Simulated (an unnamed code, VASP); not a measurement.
**MoS2: VASP beside the unnamed code**

Contents of INCAR:

```
SYSTEM = MoS2
ALGO     = Normal         ! electronic algorithm
EDIFF    = 1E-6           ! SCF threshold, eV
ENCUT    = 520            ! plane-wave cutoff, eV
GGA      = PE             ! functional
ISIF     = 2              ! what is computed and relaxed
ISMEAR   = 0              ! smearing method
IVDW     = 12             ! dispersion correction
LASPH    = .True.         ! aspherical terms in the spheres
LCHARG   = .False.        ! write CHGCAR
LREAL    = .False.        ! projectors in reciprocal space
LWAVE    = .False.        ! write WAVECAR
NBANDS   = 20             ! bands
NELM     = 60             ! most SCF steps
PREC     = Accurate       ! precision mode
SIGMA    = 0.05           ! smearing width, eV
```

KPOINTS

```
k-points
0
Gamma
  12 12 12
  0 0 0
```

File POSCAR:

```
MoS2
1.0
    1.5764743789      0.9101779070      5.9965349857
   -1.5764743789      0.9101779070      5.9965349857
    0.0000000000     -1.8203558141      5.9965349857
Mo S
1 2
Direct
   -0.0320394681     -0.0320394681      0.0641307507
    0.8016266519      0.8016266519      0.6574240746
    0.6275963189      0.6275963189      0.4839781695
```

Input for the unnamed code:

```yaml
crystal:
  lattice:
    - [1.5764743789, 0.910177907, 5.9965349857]
    - [-1.5764743789, 0.910177907, 5.9965349857]
    - [0.0, -1.8203558141, 5.9965349857]
  atoms:
    - { symbol: Mo, position: [-0.0320394681, -0.0320394681, 0.0641307507] }
    - { symbol: S, position: [0.8016266519, 0.8016266519, 0.6574240746] }
    - { symbol: S, position: [0.6275963189, 0.6275963189, 0.4839781695] }
basis:
  ecutwfc: 420
kpoints:
  mp_grid: { grid: [12, 12, 12] }
hamiltonian:
  xc: pbe
  dispersion: d3bj
scf:
  occupations: { method: gaussian, width: 0.05 }
output:
  forces: true
  stress: true
  eigenvalues: true
```

Change from the starting cell: mode 6 (380.0 1/cm) frozen in, largest displacement +0.263 Å.

Alike in both runs: task single point; functional PBE; dispersion D3(BJ); k mesh 12 × 12 × 12; occupations gaussian, width 0.05 eV; no spin polarisation.

|  | VASP | unnamed code |
| --- | --- | --- |
| version | VASP 6.6.1 | unnamed code |
| potentials or method | VASP PAW PBE potentials, release 64 (Mo_sv, S) | scalar-relativistic, plane waves, PAW |
| plane-wave cutoff (eV) | 520 | 420 |
| valence electrons in the cell | 26 | 26 |

```tsv
	VASP	unnamed code	unnamed code less VASP
gap on the k mesh at the Fermi level (eV)	none	none	-
pressure (GPa)	14.7	15.0	+0.27
traceless stress, the component that is largest in VASP (GPa)	-15.45	-15.65	-0.204
rms of the force components (eV/Å)	3.609	3.634	+0.0255
```

Atom by atom the forces differ by 0.027 eV/Å (rms over components). A gap of «none» marks a metal or a gap that the smearing closes.

How long it took:

- unnamed code: 41 s of wall time on 2 threads of an Intel Xeon at 2.5 GHz (Skylake/Cascade Lake), started by `dft run input.yaml --threads 2 --pin off --max-ram 5120MiB --backend cpu --events-out ev --progress --plain --runs-dir out`.

Each run was timed once on a host shared with other jobs, which can slow it. A run may also have computed things that aren't shown. The unnamed code was a development build.
